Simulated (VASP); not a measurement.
# TiNi (P2_1/m) in VASP: relaxation of cell and atoms with LDA

Aim: the relaxation of cell and atoms of TiNi with LDA.

Program: VASP 6.6.1. These are calculated values, not measurements. Logs are shortened: lines on timing, memory, paths and dates and some standing lists are left out, and cuts for length are marked.

## 1. The cell of the first run

The structure is monoclinic, space group P2_1/m (No. 11). Conventional cell: a = 2.884 Å, b = 4.106 Å, c = 4.667 Å, α = 90.00°, β = 97.94°, γ = 90.00°. Ti (site symmetry m) has 8 Ni at 2.51 to 3.31 Å and 6 Ti at 2.88 to 3.32 Å within 3.4 Å. Within 3.4 Å of Ni (site symmetry m) lie 8 Ti at 2.51 to 3.31 Å and 4 Ni at 2.61 to 2.88 Å.

## 2. Relaxation of cell and atoms, LDA

The input, INCAR:

```
SYSTEM = TiNi
PREC     = Accurate       ! precision mode
ENCUT    = 600            ! plane-wave cutoff, eV
EDIFF    = 1E-6           ! SCF threshold, eV
ISMEAR   = 1              ! smearing method
SIGMA    = 0.1            ! smearing width, eV
LREAL    = .FALSE.        ! projectors in reciprocal space
LASPH    = .TRUE.         ! aspherical terms in the spheres
NELM     = 80             ! most SCF steps
ALGO     = Normal         ! electronic algorithm
ISIF     = 3              ! what is computed and relaxed
LWAVE    = .FALSE.        ! write WAVECAR
LCHARG   = .FALSE.        ! write CHGCAR
IBRION   = 2              ! ionic algorithm
NSW      = 90             ! ionic steps
EDIFFG   = -0.01          ! ionic threshold
KPAR     = 2
```

The input, KPOINTS:

```
regular mesh
0
G
  14 10 8
  0 0 0
```

The input, POSCAR:

```
TiNi
1.0
    2.8837000000      0.0000000000      0.0000000000
    0.0000000000      4.1062000000      0.0000000000
   -0.6445746915      0.0000000000      4.6226773873
Ti Ni
2 2
Direct
    0.4113000000      0.7500000000      0.7184000000
    0.5887000000      0.2500000000      0.2816000000
    0.9613000000      0.2500000000      0.8252000000
    0.0387000000      0.7500000000      0.1748000000
```

Potentials or basis: VASP PAW LDA potentials, release 64 (Ti_sv, Ni).

Started as:

```console
> cat potpaw_LDA.64/Ti_sv/POTCAR potpaw_LDA.64/Ni/POTCAR > POTCAR
> mpirun -np 2 vasp_std > vasp.out
```

OUTCAR:

```text
SYSTEM = TiNi
   PREC = Accurate
   ENCUT = 600
   EDIFF = 1E-6
   ISMEAR = 1
   LREAL = .FALSE.
   LASPH = .TRUE.
   NELM = 80
   ISIF = 3
   IBRION = 2
   NSW = 90
   EDIFFG = -0.01

 ion  position               nearest neighbor table
   1  0.411  0.750  0.718-   4 2.51   3 2.52   3 2.52   4 2.60   3 2.60   3 2.60   4 2.62
   2  0.589  0.250  0.282-   3 2.51   4 2.52   4 2.52   3 2.60   4 2.60   4 2.60   3 2.62
   3  0.961  0.250  0.825-   2 2.51   1 2.52   1 2.52   2 2.60   1 2.60   1 2.60   4 2.61   4 2.61
                             2 2.62
   4  0.039  0.750  0.175-   1 2.51   2 2.52   2 2.52   1 2.60   2 2.60   2 2.60   3 2.61   3 2.61
                             1 2.62

  LATTYP: Found a simple monoclinic cell.
 ALAT       =     2.8837000000
 B/A-ratio  =     1.4239345286
 C/A-ratio  =     1.6185456185
 COS(beta)  =    -0.1381014465

  Lattice vectors:

 A1 = (   2.8837000000,   0.0000000000,   0.0000000000)
 A2 = (   0.0000000000,   4.1062000000,   0.0000000000)
 A3 = (  -0.6445746915,   0.0000000000,   4.6226773873)

Analysis of symmetry for initial positions (statically):
=====================================================================
 Subroutine PRICEL returns:
 Original cell was already a primitive cell.

 Routine SETGRP: Setting up the symmetry group for a
 simple monoclinic supercell.

 Subroutine GETGRP returns: Found  4 space group operations
 (whereof  2 operations were pure point group operations)
 out of a pool of  4 trial point group operations.

The static configuration has the point symmetry S_2 .
 The point group associated with its full space group is C_2h.

Analysis of symmetry for dynamics (positions and initial velocities):
=====================================================================
 Subroutine PRICEL returns:
 Original cell was already a primitive cell.

 Routine SETGRP: Setting up the symmetry group for a
 simple monoclinic supercell.

 Subroutine GETGRP returns: Found  4 space group operations
 (whereof  2 operations were pure point group operations)
 out of a pool of  4 trial point group operations.

The dynamic configuration has the point symmetry S_2 .
 The point group associated with its full space group is C_2h.

 Subroutine INISYM returns: Found  4 space group operations
 (whereof  2 operations are pure point group operations),
 and found     1 'primitive' translations

----------------------------------------------------------------------------------------

                                     Primitive cell

  volume of cell :      54.7373

  direct lattice vectors                    reciprocal lattice vectors
     2.883700000  0.000000000  0.000000000     0.346776710  0.000000000  0.048353686
     0.000000000  4.106200000  0.000000000     0.000000000  0.243534168  0.000000000
[... 113 lines left out ...]
   LORBIT       =      0    0 simple, 1 ext, 2 COOP (PROOUT), +10 PAW based schemes
   GGA     = CA    functional components
   LHFCALC =     F    Hartree Fock is set to
   AEXX    =    0.0000 exact exchange contribution
   IVDW    =     0    specifies the selected vdW correction
   LEPSILON=     F    determine dielectric tensor
   LRPA    =     F    only Hartree local field effects (RPA)
 conjugate gradient relaxation of ions
 non-spin polarized calculation
 Methfessel and Paxton  Order N= 1 SIGMA  =   0.10
  energy-cutoff  :      600.00
  volume of cell :       54.74
 maximum number of plane-waves:      1852
   NGX = 11   NGY = 17   NGZ = 19

--------------------------------------- Ionic step        1  -------------------------------------------

 number of electron      44.0000008 magnetization

 Free energy of the ion-electron system (eV)
  ---------------------------------------------------
  ext. energy  EPLUGINS =         0.00000000
  ---------------------------------------------------
  free energy    TOTEN  =       -31.82162081 eV

  energy without entropy =      -31.82298261  energy(sigma->0) =      -31.82207474

------------------------ aborting loop because EDIFF is reached ----------------------------------------

  FORCE on cell =-STRESS in cart. coord.  units (eV):
  Direction    XX          YY          ZZ          XY          YZ          ZX
  --------------------------------------------------------------------------------------
  -------------------------------------------------------------------------------------
  Total       -3.2593423     -4.4487726     -3.7496588      0.0000000      0.0000000     -0.2734985
  in kB      -95.4018492   -130.2168033   -109.7535488      0.0000000      0.0000000     -8.0053765
  external PRESSURE =    -111.7907338 kB  Pullay stress =       0.0000000 kB
[... 25 lines left out ...]
--------------------------------------- Ionic step        2  -------------------------------------------

 number of electron      44.0000011 magnetization

 E-fermi :  10.8331     XC(G=0): -13.4330

 val. band max:       10.8315256780   @ k =  -0.2143   0.2000   0.3750
 cond. band min:      10.8363702518   @ k =   0.5000   0.4000   0.2500
 fundamental gap:      0.0048445738
 Fermi energy:        10.8330729394

 k-point     1 :       0.0000    0.0000    0.0000
  band No.  band energies     occupation
      1     -45.3452      2.00000
      2     -45.2655      2.00000
      3     -22.1174      2.00000
      4     -22.0982      2.00000
      5     -21.8555      2.00000
      6     -21.7859      2.00000
[... 756 lines left out ...]
  FREE ENERGIE OF THE ION-ELECTRON SYSTEM (eV)
  ---------------------------------------------------
  free  energy   TOTEN  =       -31.9592402052 eV

  energy  without entropy=      -31.9603449278  energy(sigma->0) =      -31.95960845

[... ionic steps 4 to 35 ...]

--------------------------------------- Ionic step       36  -------------------------------------------

 number of electron      43.9999993 magnetization

------------------------ aborting loop because EDIFF is reached ----------------------------------------
[... 71 lines left out ...]
--------------------------------------- Ionic step       38  -------------------------------------------

 number of electron      43.9999995 magnetization

 Free energy of the ion-electron system (eV)
  ---------------------------------------------------
  ext. energy  EPLUGINS =         0.00000000
  ---------------------------------------------------
  free energy    TOTEN  =       -31.97765809 eV

  energy without entropy =      -31.97883227  energy(sigma->0) =      -31.97804948

 E-fermi :   9.7472     XC(G=0): -12.9899

 val. band max:        9.7444920124   @ k =  -0.1429   0.2000   0.2500
 cond. band min:       9.7497876782   @ k =  -0.1429   0.1000   0.1250
 fundamental gap:      0.0052956658
 Fermi energy:         9.7471889639

 k-point     1 :       0.0000    0.0000    0.0000
  band No.  band energies     occupation
      1     -46.5378      2.00000
      2     -46.4863      2.00000
      3     -23.2608      2.00000
      4     -23.2276      2.00000
      5     -23.0851      2.00000
      6     -23.0081      2.00000
[... 718 lines left out ...]
  FREE ENERGIE OF THE ION-ELECTRON SYSTEM (eV)
  ---------------------------------------------------
  free  energy   TOTEN  =       -31.9776580902 eV

  energy  without entropy=      -31.9788322714  energy(sigma->0) =      -31.97804948

 reached required accuracy - stopping structural energy minimisation
```

CONTCAR:

```text
TiNi
   1.00000000000000
     2.8596040128405291    0.0000000000000000   -0.1228640340007270
     0.0000000000000000    3.9300852735291492    0.0000000000000000
    -0.8343848626421858    0.0000000000000000    4.6124161268714996
  Ti              Ni
     2     2
Direct
     0.3830095593981435    0.7500000000000000    0.7152601016402682
     0.6169904406018565    0.2500000000000000    0.2847398983597318
     0.9340228159448043    0.2500000000000000    0.8288656999113112
     0.0659771840551955    0.7500000000000000    0.1711343000886890

  0.00000000E+00  0.00000000E+00  0.00000000E+00
  0.00000000E+00  0.00000000E+00  0.00000000E+00
  0.00000000E+00  0.00000000E+00  0.00000000E+00
  0.00000000E+00  0.00000000E+00  0.00000000E+00
```

Wall time 47 min (2 MPI ranks of AMD EPYC 9R45 (Zen 5), shared host); peak memory 0.62 GiB.

What came out:

```yaml
Free_energy: -31.9777 eV
Relaxed_volume: 12.86 Å³/atom
Relaxed_cell: a = 2.862 Å, b = 3.930 Å, c = 4.687 Å, α = 90.00°, β = 102.71°, γ = 90.00°
Space_group_after_relaxing_to_0.1_Å: P2_1/m (No. 11)
Energy_gained_by_relaxing: 39.0 meV/atom
Ionic_steps: 38
Pressure_after_relaxing: 0.0 GPa
Largest_force_after_relaxing: 0.007 eV/Å
Band_gap_on_the_k_mesh: zero (bands 22 and 23 overlap by 0.79 eV)
```

Forces on the atoms (eV/Å):
```
Ti  -0.001  0.000  0.007
Ti   0.001  0.000 -0.007
Ni  -0.002  0.000  0.004
Ni   0.002  0.000 -0.004
```

Step by step:
```
step  energy change (eV)  largest force (eV/Å)  pressure (GPa)  volume (Å³)
   1              0.0000                0.1902          -11.18        54.74
   2              0.0419                0.5602           16.71        47.51
   3             -0.1376                0.1617           -0.06        51.19
   4             -0.1376                0.1679            0.16        51.12
   5             -0.1422                0.0773            0.13        51.10
   6             -0.1441                0.0968            0.13        51.06
   7             -0.1441                0.0820            0.22        51.07
   8             -0.1455                0.0774           -0.15        51.20
   9             -0.1466                0.0756           -0.94        51.50
  10             -0.1471                0.0692           -0.92        51.47
  11             -0.1482                0.0662           -0.35        51.39
  12             -0.1475                0.1361            0.66        51.21
  13             -0.1484                0.0861           -0.03        51.33
  14             -0.1489                0.0771           -0.04        51.31
  15             -0.1503                0.0575            0.22        51.26
  16             -0.1517                0.0515            0.62        51.14
  17             -0.1525                0.0391           -0.11        51.35
  18             -0.1525                0.0388           -0.19        51.38
  19             -0.1528                0.0337           -0.27        51.39
  20             -0.1535                0.0246           -0.27        51.42
  21             -0.1543                0.0249           -0.38        51.47
  22             -0.1547                0.0286            0.21        51.30
  23             -0.1547                0.0291            0.15        51.29
  24             -0.1547                0.0298            0.29        51.27
  25             -0.1550                0.0251            0.38        51.25
  26             -0.1553                0.0327            0.49        51.22
  27             -0.1556                0.0431           -0.09        51.40
  28             -0.1556                0.0435           -0.11        51.40
  29             -0.1558                0.0290           -0.09        51.41
  30             -0.1560                0.0120           -0.05        51.44
  31             -0.1560                0.0103           -0.11        51.41
  32             -0.1560                0.0054            0.31        51.32
  33             -0.1560                0.0078            0.14        51.37
  34             -0.1560                0.0080            0.20        51.37
  35             -0.1560                0.0087            0.22        51.39
  36             -0.1560                0.0095            0.13        51.40
  37             -0.1560                0.0052            0.10        51.41
  38             -0.1560                0.0074           -0.03        51.43
```

Final structure:
```xyz
4
Lattice="2.8596 0.0000 -0.1229 0.0000 3.9301 0.0000 -0.8344 0.0000 4.6124" Properties=species:S:1:pos:R:3 pbc="T T T"
Ti    0.4985    2.9476    3.2520
Ti    1.5268    0.9825    1.2375
Ni    1.9793    0.9825    3.7083
Ni    0.0459    2.9476    0.7812
```

Levels at points of the mesh, in eV from the Fermi level:
| k point | band 20 | band 21 | band 22 | band 23 | band 24 | band 25 |
| --- | --- | --- | --- | --- | --- | --- |
| (0.00, 0.00, 0.00) | -1.76 | -0.49 | 0.15 | 0.43 | 0.50 | 1.79 |
| (0.50, 0.00, 0.00) | -1.38 | -1.22 | -0.62 | -0.08 | 0.58 | 1.21 |
| (0.00, 0.50, 0.00) | -1.78 | -0.75 | -0.75 | 0.49 | 0.49 | 1.21 |
| (0.50, 0.50, 0.00) | -0.99 | -0.51 | -0.51 | -0.15 | -0.15 | 0.84 |
| (0.00, 0.00, 0.50) | -1.87 | -0.79 | 0.11 | 0.13 | 0.68 | 0.70 |
| (0.50, 0.00, 0.50) | -1.32 | -1.01 | -0.51 | 0.15 | 0.78 | 0.92 |
| (0.00, 0.50, 0.50) | -1.85 | -1.23 | -1.23 | 0.27 | 0.27 | 1.45 |
| (0.50, 0.50, 0.50) | -0.88 | -0.05 | -0.05 | 0.31 | 0.31 | 0.62 |
